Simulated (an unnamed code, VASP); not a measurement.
# Na6S: VASP beside the unnamed code

The input INCAR:

```
SYSTEM = Na6S
PREC     = Accurate       ! precision mode
ENCUT    = 520            ! plane-wave cutoff, eV
EDIFF    = 1E-6           ! SCF threshold, eV
ISMEAR   = 0              ! smearing method
SIGMA    = 0.1            ! smearing width, eV
LREAL    = .FALSE.        ! projectors in reciprocal space
LASPH    = .TRUE.         ! aspherical terms in the spheres
NELM     = 100            ! most SCF steps
ALGO     = Normal         ! electronic algorithm
ISIF     = 2              ! what is computed and relaxed
LWAVE    = .FALSE.        ! write WAVECAR
LCHARG   = .FALSE.        ! write CHGCAR
GGA      = PE             ! functional
NBANDS   = 33             ! bands
```

File KPOINTS:

```
Automatic mesh
0
G
  4 4 4
  0 0 0
```

POSCAR

```
Na6S
1.0
   -3.6547664700      3.6547664700      3.6547664700
    3.6547664700     -3.6547664700      3.6547664700
    3.6547664700      3.6547664700     -3.6547664700
Na S
6 1
Direct
    0.7106712500      0.7106712500      0.0000000000
    0.2893287500      0.2893287500      0.0000000000
    0.0000000000      0.2893287500      0.2893287500
    0.0000000000      0.7106712500      0.7106712500
    0.7106712500      0.0000000000      0.7106712500
    0.2893287500      0.0000000000      0.2893287500
    0.0000000000      0.0000000000      0.0000000000
```

Input for the unnamed code:

```yaml
crystal:
  lattice:
    - [-3.65476647, 3.65476647, 3.65476647]
    - [3.65476647, -3.65476647, 3.65476647]
    - [3.65476647, 3.65476647, -3.65476647]
  atoms:
    - { symbol: Na, position: [0.71067125, 0.71067125, 0.0] }
    - { symbol: Na, position: [0.28932875, 0.28932875, 0.0] }
    - { symbol: Na, position: [0.0, 0.28932875, 0.28932875] }
    - { symbol: Na, position: [0.0, 0.71067125, 0.71067125] }
    - { symbol: Na, position: [0.71067125, 0.0, 0.71067125] }
    - { symbol: Na, position: [0.28932875, 0.0, 0.28932875] }
    - { symbol: S, position: [0.0, 0.0, 0.0] }
basis:
  ecutwfc: 420
kpoints:
  mp_grid: { grid: [4, 4, 4] }
hamiltonian:
  xc: pbe
scf:
  occupations: { method: gaussian, width: 0.1 }
  lower_state_search: "off"
output:
  forces: true
  stress: true
  eigenvalues: true
```

Change from the starting cell: species swapped into the MoF6 type (Im-3m, No. 229).

Alike in both runs: task single point; functional PBE; k mesh 4 × 4 × 4; occupations gaussian, width 0.1 eV; no spin polarisation.

```csv
,VASP,unnamed code
version,VASP 6.6.1,unnamed code
potentials or method,"VASP PAW PBE potentials, release 64 (Na_pv, S)","scalar-relativistic, plane waves, PAW"
plane-wave cutoff (eV),520,420
valence electrons in the cell,48,60
```

VASP gave:

* gap on the k mesh at the Fermi level (eV): none
* pressure (GPa): 18.0
* rms of the force components (eV/Å): 2.630

Question: Which values does the unnamed code return?

Answer: gap on the k mesh at the Fermi level (eV): none; pressure (GPa): 17.7; rms of the force components (eV/Å): 2.584.

Atom by atom the forces differ by 0.046 eV/Å (rms over components). A gap of «none» marks a metal or a gap that the smearing closes. VASP's potentials hold 48 valence electrons a cell and the unnamed code's 60, so a difference there can come from the potentials and not from the codes.

Time and hardware:

- unnamed code: 2.8 s of wall time on 1 thread of an Arm Neoverse V1, started by `dft run input.yaml --threads 1 --pin off --max-ram 2048MiB --backend cpu --events-out ev --progress --plain --runs-dir out`.

Each time is that of a single run on a host shared with other jobs, which can slow it. A time includes anything else that the run computed. The unnamed code was a development build.
